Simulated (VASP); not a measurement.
# NaCl (Fm-3m) in VASP: notebook

NaCl is run at these levels: PBEsol; tasks: single point, relaxation of cell and atoms.

All numbers are computed with VASP 6.6.1; they aren't measurements. Logs are shortened: lines on timing, memory, paths and dates and some standing lists are left out, and cuts for length are marked.

## (1) The cell of the first run

The structure is cubic, space group Fm-3m (No. 225). Conventional cell: a = 4.861 Å, b = 4.861 Å, c = 4.861 Å, α = 90.00°, β = 90.00°, γ = 90.00°. Within 3.2 Å of Na (site symmetry m-3m) lie 6 Cl at 2.43 Å. Cl (site symmetry m-3m) has 6 Na at 2.43 Å within 3.2 Å.

## (2) Single point, PBEsol

INCAR

```
SYSTEM = NaCl
ALGO = Normal
EDIFF = 1E-6
ENCUT = 500
GGA = PS
GGA_COMPAT = .FALSE.
ISIF = 2
ISMEAR = 0
LASPH = .TRUE.
LCHARG = .FALSE.
LREAL = .FALSE.
LWAVE = .FALSE.
NBANDS = 14
NELM = 120
PREC = Accurate
SIGMA = 0.02
```

KPOINTS

```
k-points
0
G
  12 12 12
  0 0 0
```

POSCAR

```
NaCl
1.0
    0.0000000000      2.4306692509      2.4306692509
    2.4306692509      0.0000000000      2.4306692509
    2.4306692509      2.4306692509      0.0000000000
Na Cl
1 1
Direct
    0.0000000000      0.0000000000      0.0000000000
    0.5000000000      0.5000000000      0.5000000000
```

Potentials or basis: VASP PAW PBE potentials, release 64 (Na_pv, Cl).

Run with:

```sh
cat potpaw_PBE.64/Na_pv/POTCAR potpaw_PBE.64/Cl/POTCAR > POTCAR
mpirun -np 1 vasp_std > vasp.out
```

OUTCAR:

```text
SYSTEM = NaCl
   EDIFF = 1E-6
   ENCUT = 500
   GGA = PS
   ISIF = 2
   ISMEAR = 0
   LASPH = .TRUE.
   LREAL = .FALSE.
   NELM = 120
   PREC = Accurate

 ion  position               nearest neighbor table
   1  0.000  0.000  0.000-   2 2.43   2 2.43   2 2.43   2 2.43   2 2.43   2 2.43
   2  0.500  0.500  0.500-   1 2.43   1 2.43   1 2.43   1 2.43   1 2.43   1 2.43

  LATTYP: Found a face centered cubic cell.
 ALAT       =     4.8613385018

  Lattice vectors:

 A1 = (   0.0000000000,   2.4306692509,   2.4306692509)
 A2 = (   2.4306692509,   0.0000000000,   2.4306692509)
 A3 = (   2.4306692509,   2.4306692509,   0.0000000000)

Analysis of symmetry for initial positions (statically):
=====================================================================
 Subroutine PRICEL returns:
 Original cell was already a primitive cell.

 Routine SETGRP: Setting up the symmetry group for a
 face centered cubic supercell.

 Subroutine GETGRP returns: Found 48 space group operations
 (whereof 48 operations were pure point group operations)
 out of a pool of 48 trial point group operations.

The static configuration has the point symmetry O_h .

Analysis of symmetry for dynamics (positions and initial velocities):
=====================================================================
 Subroutine PRICEL returns:
 Original cell was already a primitive cell.

 Routine SETGRP: Setting up the symmetry group for a
 face centered cubic supercell.

 Subroutine GETGRP returns: Found 48 space group operations
 (whereof 48 operations were pure point group operations)
 out of a pool of 48 trial point group operations.

The dynamic configuration has the point symmetry O_h .

 Subroutine INISYM returns: Found 48 space group operations
 (whereof 48 operations are pure point group operations),
 and found     1 'primitive' translations

----------------------------------------------------------------------------------------

                                     Primitive cell

  volume of cell :      28.7215

  direct lattice vectors                    reciprocal lattice vectors
     0.000000000  2.430669251  2.430669251    -0.205704663  0.205704663  0.205704663
     2.430669251  0.000000000  2.430669251     0.205704663 -0.205704663  0.205704663
     2.430669251  2.430669251  0.000000000     0.205704663  0.205704663 -0.205704663

  length of vectors
     3.437485420  3.437485420  3.437485420     0.356290928  0.356290928  0.356290928

  position of ions in fractional coordinates (direct lattice)
     0.000000000  0.000000000  0.000000000
     0.500000000  0.500000000  0.500000000

  ion indices of the primitive-cell ions
[... 89 lines left out ...]
   EFERMI =   0.00;   METHOD = LEGACY
   ISMEAR =     0;   SIGMA  =   0.02  broadening in eV -4-tet -1-fermi 0-gaus
   EFERMI_NEDOS =   21; number of points for ismear=-14 and -15
   IALGO  =     38    algorithm
   IMIX   =      4    mixing-type and parameters
     AMIX     =   0.40;   BMIX     =  1.00
     AMIX_MAG =   1.60;   BMIX_MAG =  1.00
  volume/ion in A,a.u.               =      14.36        96.91
  Fermi-wavevector in a.u.,A,eV,Ry     =   1.288393  2.434709 22.585075  1.659956
  Thomas-Fermi vector in A             =   2.420349
   LORBIT       =      0    0 simple, 1 ext, 2 COOP (PROOUT), +10 PAW based schemes
   GGA     = PS    functional components
   LHFCALC =     F    Hartree Fock is set to
   AEXX    =    0.0000 exact exchange contribution
   IVDW    =     0    specifies the selected vdW correction
   LEPSILON=     F    determine dielectric tensor
   LRPA    =     F    only Hartree local field effects (RPA)
 non-spin polarized calculation
 Gauss-broadening in eV      SIGMA  =   0.02
  energy-cutoff  :      500.00
  volume of cell :       28.72
 maximum number of plane-waves:       745
 NGX is ok and might be reduce to    28

 number of electron      14.0000007 magnetization

 Free energy of the ion-electron system (eV)
  ---------------------------------------------------
  ext. energy  EPLUGINS =         0.00000000
  ---------------------------------------------------
  free energy    TOTEN  =        -6.02720001 eV

  energy without entropy =       -6.02720001  energy(sigma->0) =       -6.02720001

 E-fermi :   2.8847     XC(G=0): -10.4515

 val. band max:        2.7579236759   @ k =   0.0000   0.0000   0.0000
 cond. band min:       9.6759478364   @ k =   0.5000   0.5000   0.0000
 fundamental gap:      6.9180241605
 Fermi energy:         2.8847297705

 k-point     1 :       0.0000    0.0000    0.0000
  band No.  band energies     occupation
      1     -17.5895      2.00000
      2     -17.5895      2.00000
      3     -17.5895      2.00000
      4     -11.4784      2.00000
      5       2.7579      2.00000
      6       2.7579      2.00000
      7       2.7579      2.00000
      8      10.0233      0.00000
      9      13.7883      0.00000
     10      13.7883      0.00000
     11      13.7883      0.00000
     12      16.7401      0.00000
     13      16.7401      0.00000
     14      18.8226      0.00000
[... 377 lines left out ...]
      1     -17.7868      2.00000
      2     -17.6291      2.00000
      3     -17.6056      2.00000
      4     -10.2284      2.00000
      5      -0.7424      2.00000
      6       1.3695      2.00000
      7       1.9742      2.00000
      8      11.3565      0.00000
      9      13.6515      0.00000
     10      15.2635      0.00000
     11      15.9540      0.00000
     12      19.4472      0.00000
     13      20.8105      0.00000
     14      22.8660      0.00000

 [... further k-points ...]

------------------------ aborting loop because EDIFF is reached ----------------------------------------

  FORCE on cell =-STRESS in cart. coord.  units (eV):
  Direction    XX          YY          ZZ          XY          YZ          ZX
  --------------------------------------------------------------------------------------
  -------------------------------------------------------------------------------------
  Total        5.4556835      5.4556835      5.4556835      0.0000000      0.0000000     -0.0000000
  in kB      304.3351779    304.3351779    304.3351779      0.0000000      0.0000000     -0.0000000
  external PRESSURE =     304.3351779 kB  Pullay stress =       0.0000000 kB

 VOLUME and BASIS-vectors are now :
 -----------------------------------------------------------------------------
  energy-cutoff  :      500.00
  volume of cell :       28.72
      direct lattice vectors                 reciprocal lattice vectors
     0.000000000  2.430669251  2.430669251    -0.205704663  0.205704663  0.205704663
     2.430669251  0.000000000  2.430669251     0.205704663 -0.205704663  0.205704663
     2.430669251  2.430669251  0.000000000     0.205704663  0.205704663 -0.205704663

 POSITION                                       TOTAL-FORCE (eV/Angst)
 -----------------------------------------------------------------------------------
      0.00000      0.00000      0.00000        -0.000000     -0.000000     -0.000000
      2.43067      2.43067      2.43067         0.000000      0.000000      0.000000
 -----------------------------------------------------------------------------------
    total drift:                                0.000000      0.000000      0.000000

  FREE ENERGIE OF THE ION-ELECTRON SYSTEM (eV)
  ---------------------------------------------------
  free  energy   TOTEN  =        -6.0272000057 eV

  energy  without entropy=       -6.0272000057  energy(sigma->0) =       -6.02720001
```

Wall time 32 s (1 thread of Intel Xeon 8481C, shared host); peak memory 0.16 GiB.

What came out:

```yaml
Free_energy: -6.0272 eV
Pressure: 30.4 GPa
Band_gap_on_the_k_mesh: 6.92 eV (least direct gap 7.27 eV)
```

Caveat: the cell stands under pressure; the PAW data sets were made with another functional, which shifts forces and pressure a little.

## (3) Relaxation of cell and atoms, PBEsol, target pressure 1e-06 GPa, at which the enthalpy is minimised

This run uses another cell than the first one, of 18.33 Å³/atom.

INCAR

```
  ALGO = Normal
  EDIFF = 1E-7
  EDIFFG = -0.004
  ENCUT = 500
  GGA = PS
  GGA_COMPAT = False
  IBRION = 2
  ISIF = 3
  ISMEAR = 0
  LASPH = True
  LCHARG = False
  LREAL = False
  LWAVE = False
  NELM = 120
  NELMIN = 4
  NSW = 70
  PREC = Accurate
  PSTRESS = 9.999999999999999e-06
  SIGMA = 0.02
```

KPOINTS

```
k-points
0
Gamma
  12 12 12
```

POSCAR

```
NaCl
1.0
    0.0000000000      2.6364993312      2.6364993312
    2.6364993312      0.0000000000      2.6364993312
    2.6364993312      2.6364993312      0.0000000000
Na Cl
1 1
Direct
    0.0000000000      0.0000000000      0.0000000000
    0.5000000000      0.5000000000      0.5000000000
```

Potentials or basis: VASP PAW PBE potentials, release 64 (Na_pv, Cl).

Run with:

```sh
cat potpaw_PBE.64/Na_pv/POTCAR potpaw_PBE.64/Cl/POTCAR > POTCAR
mpirun -np 1 vasp_std > vasp.out
```

Run time: 3.4 min. Hardware: 1 thread of Intel Xeon (Emerald Rapids), shared host; peak memory 0.17 GiB.

The run converged. Its results:

```yaml
Free_energy: -6.9924 eV
Relaxed_volume: 21.86 Å³/atom
Relaxed_cell: a = 3.955 Å, b = 3.955 Å, c = 3.955 Å, α = 60.00°, β = 60.00°, γ = 60.00°
Space_group_after_relaxing_to_0.1_Å: Fm-3m (No. 225)
Energy_change_on_relaxing_the_run_minimises_the_enthalpy: -68.4 meV/atom
Ionic_steps: 19
Pressure_after_relaxing: 0.0 GPa
Band_gap_on_the_k_mesh: 5.02 eV
```

The path:
| step | energy change (eV) | largest force (eV/Å) | pressure (GPa) | volume (Å³) |
| --- | --- | --- | --- | --- |
| 1 | 0.0000 | 0.0000 | 7.28 | 36.65 |
| 2 | -0.1230 | 0.0000 | 1.84 | 41.25 |
| 3 | -0.1359 | 0.0000 | -0.42 | 44.48 |
| 4 | -0.1369 | 0.0000 | -0.03 | 43.83 |
| 5 | -0.1368 | 0.0000 | 0.06 | 43.68 |
| 6 | -0.1368 | 0.0000 | 0.06 | 43.68 |
| 7 | -0.1368 | 0.0000 | 0.06 | 43.68 |
| 8 | -0.1368 | 0.0000 | 0.06 | 43.68 |
| 9 | -0.1368 | 0.0000 | 0.06 | 43.68 |
| 10 | -0.1368 | 0.0000 | 0.06 | 43.68 |
| 11 | -0.1368 | 0.0000 | 0.06 | 43.68 |
| 12 | -0.1368 | 0.0000 | 0.06 | 43.68 |
| 13 | -0.1368 | 0.0000 | 0.06 | 43.68 |
| 14 | -0.1368 | 0.0000 | 0.06 | 43.68 |
| 15 | -0.1368 | 0.0000 | 0.06 | 43.68 |
| 16 | -0.1368 | 0.0000 | 0.06 | 43.68 |
| 17 | -0.1368 | 0.0000 | 0.05 | 43.69 |
| 18 | -0.1368 | 0.0000 | 0.05 | 43.70 |
| 19 | -0.1369 | 0.0000 | 0.03 | 43.73 |

Final structure:
```yaml
crystal:
  lattice:
    - [0.00000, 2.79626, 2.79626]
    - [2.79626, 0.00000, 2.79626]
    - [2.79626, 2.79626, 0.00000]
  atoms:
    - { symbol: Na, position: [0.00000, 0.00000, 0.00000] }
    - { symbol: Cl, position: [0.50000, 0.50000, 0.50000] }
```

Levels at points of the mesh, in eV from the valence-band top:
```csv
k point,band 4,band 5,band 6,band 7,band 8,band 9,band 10,band 11
"(0.00, 0.00, 0.00)",-12.70,0.00,0.00,0.00,5.02,11.02,11.02,11.02
"(0.50, 0.00, 0.00)",-12.33,-2.05,-0.28,-0.28,7.12,10.70,10.92,10.92
"(0.50, 0.50, 0.00)",-12.28,-1.77,-0.63,-0.63,7.51,7.87,11.31,14.84
```

Caveat: the cell is relaxed towards a set pressure, so the run minimises the enthalpy, not the energy; the volume moved by over 15 % at a fixed basis, so the end points are rough; the PAW data sets were made with another functional, which shifts forces and pressure a little. A k mesh can miss the band edges.

## (4) Single point, PBEsol

INCAR

```
ALGO     = Normal         # electronic algorithm
EDIFF    = 1E-6           # SCF threshold, eV
ENCUT    = 500            # plane-wave cutoff, eV
GGA      = PS             # functional
GGA_COMPAT= False        
ISIF     = 2              # what is computed and relaxed
ISMEAR   = 0              # smearing method
LASPH    = True           # aspherical terms in the spheres
LCHARG   = False          # write CHGCAR
LREAL    = False          # projectors in reciprocal space
LWAVE    = False          # write WAVECAR
NBANDS   = 14             # bands
NELM     = 120            # most SCF steps
PREC     = Accurate       # precision mode
SIGMA    = 0.02           # smearing width, eV
```

KPOINTS

```
k-points
0
Gamma
  8 8 8
```

POSCAR

```
NaCl
1.0
    0.0000000000      2.4306692509      2.4306692509
    2.4306692509      0.0000000000      2.4306692509
    2.4306692509      2.4306692509      0.0000000000
Na Cl
1 1
Direct
    0.0000000000      0.0000000000      0.0000000000
    0.5000000000      0.5000000000      0.5000000000
```

Run with:

```sh
cat potpaw_PBE.64/Na_pv/POTCAR potpaw_PBE.64/Cl/POTCAR > POTCAR
mpirun -np 1 vasp_std > vasp.out
```

Wall time 13 s (1 thread of Intel Xeon 8481C, shared host); peak memory 0.15 GiB.

The run converged. Its results:

| Property | Result |
| --- | --- |
| Free energy | -6.0272 eV |
| Pressure | 30.4 GPa |
| Band gap on the k mesh | 6.92 eV (least direct gap 7.27 eV) |

Levels at points of the mesh, in eV from the valence-band top:
```tsv
k point	band 3	band 4	band 5	band 6	band 7	band 8	band 9	band 10	band 11	band 12
(0.00, 0.00, 0.00)	-20.35	-14.24	0.00	0.00	0.00	7.27	11.03	11.03	11.03	13.98
(0.50, 0.00, 0.00)	-20.36	-13.01	-3.83	-0.68	-0.68	7.64	11.71	11.71	14.48	18.11
(0.50, 0.50, 0.00)	-20.40	-13.03	-3.27	-1.20	-1.20	6.92	8.59	14.81	16.74	19.07
```

Caveat: the cell stands under pressure; the PAW data sets were made with another functional, which shifts forces and pressure a little.

## (5) Relaxation of cell and atoms, PBEsol, target pressure 60 GPa, at which the enthalpy is minimised

This run uses another cell than the first one, of 12.24 Å³/atom.

INCAR

```
SYSTEM = NaCl
PREC = Accurate ; ENCUT = 500
EDIFF = 1E-7 ; ISMEAR = 0
SIGMA = 0.02 ; LREAL = .False.
LASPH = .True. ; NELM = 120
ALGO = Normal ; ISIF = 3
LWAVE = .False. ; LCHARG = .False.
GGA = PS ; IBRION = 2
NSW = 70 ; EDIFFG = -0.004
PSTRESS = 600.0 ; GGA_COMPAT = .False.
NELMIN = 4
```

KPOINTS

```
regular mesh
0
Gamma
  12 12 12
  0 0 0
```

POSCAR

```
NaCl
1.0
    0.0000000000      2.3044786135      2.3044786135
    2.3044786135      0.0000000000      2.3044786135
    2.3044786135      2.3044786135      0.0000000000
Na Cl
1 1
Direct
    0.0000000000      0.0000000000      0.0000000000
    0.5000000000      0.5000000000      0.5000000000
```

Potentials or basis: VASP PAW PBE potentials, release 64 (Na_pv, Cl).

Run with:

```sh
cat potpaw_PBE.64/Na_pv/POTCAR potpaw_PBE.64/Cl/POTCAR > POTCAR
mpirun -np 1 vasp_std > vasp.out
```

OUTCAR:

```text
SYSTEM = NaCl
   PREC = Accurate
   ENCUT = 500
   EDIFF = 1E-7
   ISMEAR = 0
   LREAL = .False.
   LASPH = .True.
   NELM = 120
   ISIF = 3
   GGA = PS
   IBRION = 2
   NSW = 70
   EDIFFG = -0.004
   PSTRESS = 600.0
   NELMIN = 4

 ion  position               nearest neighbor table
   1  0.000  0.000  0.000-   2 2.30   2 2.30   2 2.30   2 2.30   2 2.30   2 2.30
   2  0.500  0.500  0.500-   1 2.30   1 2.30   1 2.30   1 2.30   1 2.30   1 2.30

  LATTYP: Found a face centered cubic cell.
 ALAT       =     4.6089572270

  Lattice vectors:

 A1 = (   0.0000000000,   2.3044786135,   2.3044786135)
 A2 = (   2.3044786135,   0.0000000000,   2.3044786135)
 A3 = (   2.3044786135,   2.3044786135,   0.0000000000)

Analysis of symmetry for initial positions (statically):
=====================================================================
 Subroutine PRICEL returns:
[... 267 lines left out ...]
      1     -16.0065      2.00000
      2     -16.0065      2.00000
      3     -16.0065      2.00000
      4     -10.5755      2.00000
      5       4.5643      2.00000
      6       4.5643      2.00000
      7       4.5643      2.00000
      8      13.0834      0.00000
      9      15.3573      0.00000
     10      15.3573      0.00000
     11      15.3573      0.00000
[... 309 lines left out ...]
 k-point    24 :      -0.4167    0.1667    0.0000
  band No.  band energies     occupation
      1     -16.3741      2.00000
      2     -16.0768      2.00000
      3     -16.0338      2.00000
      4      -8.7355      2.00000
      5       0.2125      2.00000
      6       2.7685      2.00000
      7       3.5130      2.00000
      8      13.3319      0.00000
      9      15.6281      0.00000
     10      17.3597      0.00000
     11      18.8384      0.00000

 [... further k-points ...]

------------------------ aborting loop because EDIFF is reached ----------------------------------------

  FORCE on cell =-STRESS in cart. coord.  units (eV):
  Direction    XX          YY          ZZ          XY          YZ          ZX
  --------------------------------------------------------------------------------------
  -------------------------------------------------------------------------------------
  Total        9.2050171      9.2050171      9.2050171      0.0000000     -0.0000000     -0.0000000
  in kB      600.1584585    600.1584585    600.1584585      0.0000000     -0.0000000     -0.0000000
  external PRESSURE =       0.1584585 kB  Pullay stress =     600.0000000 kB
[... 21 lines left out ...]
  energy  without entropy=       -4.8974908805  energy(sigma->0) =       -4.89749088

  enthalpy is  TOTEN    =         4.3050958074 eV   P V=        9.2025866879

 reached required accuracy - stopping structural energy minimisation
```

CONTCAR:

```text
NaCl
   1.00000000000000
     0.0000000000000000    2.3075250155087836    2.3075250155087841
     2.3075250155087841    0.0000000000000000    2.3075250155087841
     2.3075250155087841    2.3075250155087836   -0.0000000000000000
  Na              Cl
     1     1
Direct
     0.0000000000000000    0.0000000000000000    0.0000000000000000
     0.5000000000000000    0.5000000000000000    0.5000000000000000

  0.00000000E+00  0.00000000E+00  0.00000000E+00
  0.00000000E+00  0.00000000E+00  0.00000000E+00
```

It took 45 s on 1 thread of Intel Xeon (Emerald Rapids), shared host; peak memory 0.14 GiB.

Results:

```yaml
Free_energy: -4.8975 eV
Relaxed_volume: 12.29 Å³/atom
Relaxed_cell: a = 3.263 Å, b = 3.263 Å, c = 3.263 Å, α = 60.00°, β = 60.00°, γ = 60.00°
Space_group_after_relaxing_to_0.1_Å: Fm-3m (No. 225)
Energy_change_on_relaxing_the_run_minimises_the_enthalpy: -18.3 meV/atom
Ionic_steps: 3
Pressure_after_relaxing: 60.0 GPa
Band_gap_on_the_k_mesh: 6.23 eV (least direct gap 7.71 eV)
```

Step by step:
| step | energy change (eV) | largest force (eV/Å) | pressure (GPa) | volume (Å³) |
| --- | --- | --- | --- | --- |
| 1 | 0.0000 | 0.0000 | 60.95 | 24.48 |
| 2 | -0.0958 | 0.0000 | 58.35 | 24.73 |
| 3 | -0.0367 | 0.0000 | 60.02 | 24.57 |

Final structure:
```
Na Cl
1.0
     0.00000    2.30753    2.30753
     2.30753    0.00000    2.30753
     2.30753    2.30753    0.00000
Na Cl
1 1
Direct
  0.00000 0.00000 0.00000
  0.50000 0.50000 0.50000
```

Levels at points of the mesh, in eV from the valence-band top:
| k point | band 3 | band 4 | band 5 | band 6 | band 7 | band 8 | band 9 | band 10 | band 11 |
| --- | --- | --- | --- | --- | --- | --- | --- | --- | --- |
| (0.00, 0.00, 0.00) | -20.57 | -15.14 | 0.00 | 0.00 | 0.00 | 8.52 | 10.79 | 10.79 | 10.79 |
| (0.50, 0.00, 0.00) | -20.59 | -13.30 | -4.76 | -0.93 | -0.93 | 7.71 | 11.88 | 11.88 | 15.89 |
| (0.50, 0.50, 0.00) | -20.66 | -13.46 | -4.00 | -1.48 | -1.48 | 6.23 | 8.95 | 16.40 | 17.18 |

Caveat: the cell is relaxed towards a set pressure, so the run minimises the enthalpy, not the energy; the PAW data sets were made with another functional, which shifts forces and pressure a little. A k mesh can miss the band edges.

(Continued in part 2 of 2.)
